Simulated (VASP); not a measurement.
# LiBeAl (P3m1) in VASP: single point with PBE

Aim: the single point of LiBeAl with PBE.

Program: VASP 6.6.1. These are calculated values, not measurements. Logs are shortened: lines on timing, memory, paths and dates and some standing lists are left out, and cuts for length are marked.

## Step 1: The cell of the first run

Symmetry: P3m1, No. 156, trigonal system. Conventional cell: a = 2.920 Å, b = 2.920 Å, c = 6.209 Å, α = 90.00°, β = 90.00°, γ = 120.00°. Within 3.5 Å of Li (site symmetry 3m) lie 3 Be at 2.67 Å and 3 Al at 2.88 Å and 6 Li at 2.92 Å. Within 3.3 Å of Be (site symmetry 3m) lie 3 Al at 2.46 Å and 3 Li at 2.67 Å and 6 Be at 2.92 Å. Al (site symmetry 3m) has 3 Be at 2.46 Å and 3 Li at 2.88 Å and 6 Al at 2.92 Å within 3.3 Å.

The cell was generated, and may not be a known phase.

## Step 2: Single point, PBE

File INCAR:

```
SYSTEM = LiBeAl
ALGO = Normal
EDIFF = 1E-6
ENCUT = 750
GGA = PE
GGA_COMPAT = .False.
ISIF = 2
ISMEAR = 0
LASPH = .True.
LCHARG = .False.
LREAL = .False.
LWAVE = .False.
NBANDS = 11
NELM = 120
PREC = Accurate
SIGMA = 0.1
```

File KPOINTS:

```
k-points
0
Gamma
  6 6 4
  0 0 0
```

File POSCAR:

```
LiBeAl
1.0
    2.9198950400      0.0000000000      0.0000000000
   -1.4599475200      2.5287032800      0.0000000000
    0.0000000000      0.0000000000      6.2091272200
Li Be Al
1 1 1
Direct
    0.6666666700      0.3333333300      0.6659011200
    0.0000000000      0.0000000000      0.0000000000
    0.3333333300      0.6666666700      0.2892918500
```

Potentials or basis: VASP PAW PBE potentials, release 64 (Li_sv, Be, Al).

Run with:

```sh
cat potpaw_PBE.64/Li_sv/POTCAR potpaw_PBE.64/Be/POTCAR potpaw_PBE.64/Al/POTCAR > POTCAR
mpirun -np 1 vasp_std > vasp.out
```

OUTCAR:

```text
SYSTEM = LiBeAl
   EDIFF = 1E-6
   ENCUT = 750
   GGA = PE
   ISIF = 2
   ISMEAR = 0
   LASPH = .True.
   LREAL = .False.
   NELM = 120
   PREC = Accurate

 ion  position               nearest neighbor table
   1  0.667  0.333  0.666-   3 2.88   3 2.88   3 2.88
   2  0.000  0.000  0.000-   3 2.46   3 2.46   3 2.46
   3  0.333  0.667  0.289-   2 2.46   2 2.46   2 2.46   1 2.88   1 2.88   1 2.88

  LATTYP: Found a hexagonal cell.
 ALAT       =     2.9198950400
 C/A-ratio  =     2.1264898686

  Lattice vectors:

 A1 = (   2.9198950400,   0.0000000000,   0.0000000000)
 A2 = (  -1.4599475200,   2.5287032800,   0.0000000000)
 A3 = (   0.0000000000,   0.0000000000,   6.2091272200)

Analysis of symmetry for initial positions (statically):
=====================================================================
 Subroutine PRICEL returns:
 Original cell was already a primitive cell.

 Routine SETGRP: Setting up the symmetry group for a
 hexagonal supercell.

 Subroutine GETGRP returns: Found  6 space group operations
 (whereof  6 operations were pure point group operations)
 out of a pool of 24 trial point group operations.

The static configuration has the point symmetry C_3v.

Analysis of symmetry for dynamics (positions and initial velocities):
=====================================================================
 Subroutine PRICEL returns:
 Original cell was already a primitive cell.

 Routine SETGRP: Setting up the symmetry group for a
 hexagonal supercell.

 Subroutine GETGRP returns: Found  6 space group operations
 (whereof  6 operations were pure point group operations)
 out of a pool of 24 trial point group operations.

The dynamic configuration has the point symmetry C_3v.

 Subroutine INISYM returns: Found  6 space group operations
 (whereof  6 operations are pure point group operations),
 and found     1 'primitive' translations

----------------------------------------------------------------------------------------

                                     Primitive cell

  volume of cell :      45.8454

  direct lattice vectors                    reciprocal lattice vectors
     2.919895040  0.000000000  0.000000000     0.342478064  0.197729802  0.000000000
    -1.459947520  2.528703280  0.000000000     0.000000000  0.395459605  0.000000000
     0.000000000  0.000000000  6.209127220     0.000000000  0.000000000  0.161053231

  length of vectors
     2.919895040  2.919895039  6.209127220     0.395459605  0.395459605  0.161053231

  position of ions in fractional coordinates (direct lattice)
[... 90 lines left out ...]
   PSTRESS=    0.0 pullay stress
   NELECT =       8.0000    total number of electrons
   NUPDOWN=      -1.0000    fix difference up-down
   EMIN   =  10.00;   EMAX   =-10.00  energy-range for DOS
   EFERMI =   0.00;   METHOD = LEGACY
   ISMEAR =     0;   SIGMA  =   0.10  broadening in eV -4-tet -1-fermi 0-gaus
   EFERMI_NEDOS =   21; number of points for ismear=-14 and -15
   IALGO  =     38    algorithm
   IMIX   =      4    mixing-type and parameters
     AMIX     =   0.40;   BMIX     =  1.00
     AMIX_MAG =   1.60;   BMIX_MAG =  1.00
  volume/ion in A,a.u.               =      15.28       103.13
  Fermi-wavevector in a.u.,A,eV,Ry     =   0.914828  1.728775 11.386864  0.836911
  Thomas-Fermi vector in A             =   2.039500
   LORBIT       =      0    0 simple, 1 ext, 2 COOP (PROOUT), +10 PAW based schemes
   GGA     = PE    functional components
   LHFCALC =     F    Hartree Fock is set to
   AEXX    =    0.0000 exact exchange contribution
   IVDW    =     0    specifies the selected vdW correction
   LEPSILON=     F    determine dielectric tensor
   LRPA    =     F    only Hartree local field effects (RPA)
 non-spin polarized calculation
 Gauss-broadening in eV      SIGMA  =   0.10
  energy-cutoff  :      750.00
  volume of cell :       45.85
 maximum number of plane-waves:      2164
 NGX is ok and might be reduce to    28
   NGX = 13   NGY = 13   NGZ = 27

 number of electron       8.0000004 magnetization

 Free energy of the ion-electron system (eV)
  ---------------------------------------------------
  ext. energy  EPLUGINS =         0.00000000
  ---------------------------------------------------
  free energy    TOTEN  =        -8.67487042 eV

  energy without entropy =       -8.66777015  energy(sigma->0) =       -8.67132028

 E-fermi :   4.1320     XC(G=0):  -8.9621

 val. band max:        4.0886390144   @ k =   0.5000   0.0000   0.2500
 cond. band min:       4.1357643395   @ k =   0.3333   0.0000   0.5000
 fundamental gap:      0.0471253251
 Fermi energy:         4.1320002339

 k-point     1 :       0.0000    0.0000    0.0000
  band No.  band energies     occupation
      1     -41.7781      2.00000
      2      -5.1917      2.00000
      3      -0.7671      2.00000
      4       0.9761      2.00000
      5       9.4612      0.00000
      6      11.2842      0.00000
      7      12.4999      0.00000
      8      12.4999      0.00000
      9      15.7879      0.00000
     10      15.7879      0.00000
     11      17.7424      0.00000
[... 309 lines left out ...]
 k-point    24 :       0.3333    0.3333    0.5000
  band No.  band energies     occupation
      1     -41.7542      2.00000
      2       1.8060      2.00000
      3       2.0304      2.00000
      4       2.0337      2.00000
      5       4.4086      0.00009
      6       4.8597      0.00000
      7       5.7215      0.00000
      8       9.1037      0.00000
      9      10.8023      0.00000
     10      10.8189      0.00000
     11      11.5494      0.00000

------------------------ aborting loop because EDIFF is reached ----------------------------------------

  FORCE on cell =-STRESS in cart. coord.  units (eV):
  Direction    XX          YY          ZZ          XY          YZ          ZX
  --------------------------------------------------------------------------------------
  -------------------------------------------------------------------------------------
  Total       -2.2050433     -2.2050433      1.3385987      0.0000000     -0.0000000     -0.0000000
  in kB      -77.0605362    -77.0605362     46.7805482      0.0000000     -0.0000000     -0.0000000
  external PRESSURE =     -35.7801747 kB  Pullay stress =       0.0000000 kB

 VOLUME and BASIS-vectors are now :
 -----------------------------------------------------------------------------
  energy-cutoff  :      750.00
  volume of cell :       45.85
      direct lattice vectors                 reciprocal lattice vectors
     2.919895040  0.000000000  0.000000000     0.342478064  0.197729802  0.000000000
    -1.459947520  2.528703280  0.000000000     0.000000000  0.395459605  0.000000000
     0.000000000  0.000000000  6.209127220     0.000000000  0.000000000  0.161053231

 POSITION                                       TOTAL-FORCE (eV/Angst)
 -----------------------------------------------------------------------------------
      1.45995      0.84290      4.13466        -0.000000      0.000000     -0.035359
      0.00000      0.00000      0.00000         0.000000     -0.000000     -0.426365
     -0.00000      1.68580      1.79625         0.000000     -0.000000      0.461724
 -----------------------------------------------------------------------------------
    total drift:                               -0.000007      0.000004     -0.000030

  FREE ENERGIE OF THE ION-ELECTRON SYSTEM (eV)
  ---------------------------------------------------
  free  energy   TOTEN  =        -8.6748704164 eV

  energy  without entropy=       -8.6677701499  energy(sigma->0) =       -8.67132028
```

OSZICAR:

```text
N       E                     dE             d eps       ncg     rms          rms(c)
DAV:   1     0.153515385528E+02    0.15352E+02   -0.43672E+03   528   0.857E+02
DAV:   2    -0.610359811597E+01   -0.21455E+02   -0.20621E+02   673   0.137E+02
DAV:   3    -0.863510294643E+01   -0.25315E+01   -0.25096E+01   937   0.284E+01
DAV:   4    -0.872513223133E+01   -0.90029E-01   -0.89919E-01   697   0.581E+00
DAV:   5    -0.872741632489E+01   -0.22841E-02   -0.22839E-02   797   0.946E-01    0.157E+00
DAV:   6    -0.869130983410E+01    0.36106E-01   -0.35289E-02   659   0.671E-01    0.898E-01
DAV:   7    -0.867566395259E+01    0.15646E-01   -0.20648E-02   663   0.576E-01    0.194E-01
DAV:   8    -0.867494554182E+01    0.71841E-03   -0.13141E-03   775   0.186E-01    0.852E-02
DAV:   9    -0.867487135009E+01    0.74192E-04   -0.11390E-04   654   0.597E-02    0.203E-02
DAV:  10    -0.867487040559E+01    0.94450E-06   -0.10231E-05   823   0.185E-02    0.893E-03
DAV:  11    -0.867487041641E+01   -0.10824E-07   -0.36440E-07   408   0.426E-03
   1 F= -.86748704E+01 E0= -.86713203E+01  d E =-.710027E-02
```

Run time: 15 s. Hardware: 1 thread of Intel Xeon 8481C, shared host; peak memory 0.2 GiB.

Results:

- Free energy: -8.6749 eV
- Pressure: -3.6 GPa
- Largest force: 0.462 eV/Å
- Band gap on the k mesh: zero (bands 4 and 5 overlap by 0.45 eV)

Forces on the atoms (eV/Å):
```
Li   0.000  0.000 -0.035
Be   0.000  0.000 -0.426
Al   0.000  0.000  0.462
```

Caveat: the k points lie up to 0.41 Å⁻¹ apart.

The gap in the log of VASP goes by the Fermi energy; the results here count the filled bands.